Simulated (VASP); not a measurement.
Crystal: SiC3.

```
Si C
1.0
    -1.61674    1.61674    3.61141
     1.61674   -1.61674    3.61141
     1.61674    1.61674   -3.61141
Si C
1 3
Direct
  0.00000 0.00000 0.00000
  0.50000 0.50000 0.00000
  0.25000 0.75000 0.50000
  0.75000 0.25000 0.50000
```

| Item | Value |
| --- | --- |
| Program | VASP 6.6.1 |
| Task | relaxation of cell and atoms |
| Functional | PBE |
| Potentials or basis | VASP PAW PBE potentials, release 64 (Si, C) |
| Cutoff | 600 eV |
| k mesh | 8 × 8 × 8 |
| Occupations | gaussian, width 0.1 eV |
| Spin | no spin polarisation |

At the start: pressure -18.6 GPa; volume 9.44 Å³/atom.

Question: Where does the relaxation end?

Answer: Over 32 steps the energy falls by 864.9 meV/atom and the volume is 9.26 Å³/atom (-2.0 %); space group I4/mmm (No. 139, to 0.1 Å) before and after.

Step by step:
```tsv
step	energy change (eV)	largest force (eV/Å)	pressure (GPa)	volume (Å³)
1	0.0000	0.0000	-18.55	37.76
2	-0.5254	0.0000	-0.74	32.08
3	-0.5584	0.0000	6.53	30.75
4	-1.1254	0.0000	16.93	28.94
5	-0.2612	0.0000	135.88	23.10
6	-1.4481	0.0000	29.61	27.52
7	-1.4252	0.0000	79.66	24.73
8	-1.6050	0.0000	46.84	26.28
9	-1.5987	0.0000	59.83	25.51
10	-1.7225	0.0000	64.04	25.46
11	-1.7909	0.0000	70.52	25.39
12	-2.0034	0.0000	62.51	25.88
13	-2.5164	0.0000	41.48	27.38
14	-3.0670	0.0000	9.97	30.55
15	-2.8852	0.0000	-20.36	37.52
16	-3.1461	0.0000	-7.06	33.40
17	-3.1524	0.0000	-4.66	32.88
18	-3.1814	0.0000	-4.03	32.93
19	-3.2488	0.0000	-1.48	33.04
20	-3.3095	0.0000	6.20	33.20
21	-3.1825	0.0000	25.24	33.25
22	-3.3238	0.0000	12.07	33.26
23	-3.3554	0.0000	10.97	33.75
24	-3.4221	0.0000	7.84	35.21
25	-3.3919	0.0000	1.38	38.12
26	-3.4425	0.0000	5.60	36.14
27	-3.4435	0.0000	4.72	36.49
28	-3.4569	0.0000	2.15	36.69
29	-3.4588	0.0000	0.78	36.80
30	-3.4589	0.0000	0.66	36.81
31	-3.4591	0.0000	0.50	36.86
32	-3.4595	0.0000	0.03	37.02
```

Final structure:
```
Si C
1.0
    -1.27837    1.27837    5.66326
     1.27837   -1.27837    5.66326
     1.27837    1.27837   -5.66326
Si C
1 3
Cartesian
  1.2784 1.2784 -5.6633
  1.2784 1.2784 0.0000
  1.2784 0.0000 2.8316
  0.0000 1.2784 2.8316
```

Caveat: a cell axis changed by over 15 % at a fixed basis, so the end point is rough.

Timing: the PBE cell relaxation behind this (4 atoms in its input) took 16 min (wall time) on one MPI rank of Intel Xeon Platinum 8488C (Sapphire Rapids). Launch command: `mpirun -np 1 vasp_std > vasp.out`. The host was shared with other jobs, which can slow a run.
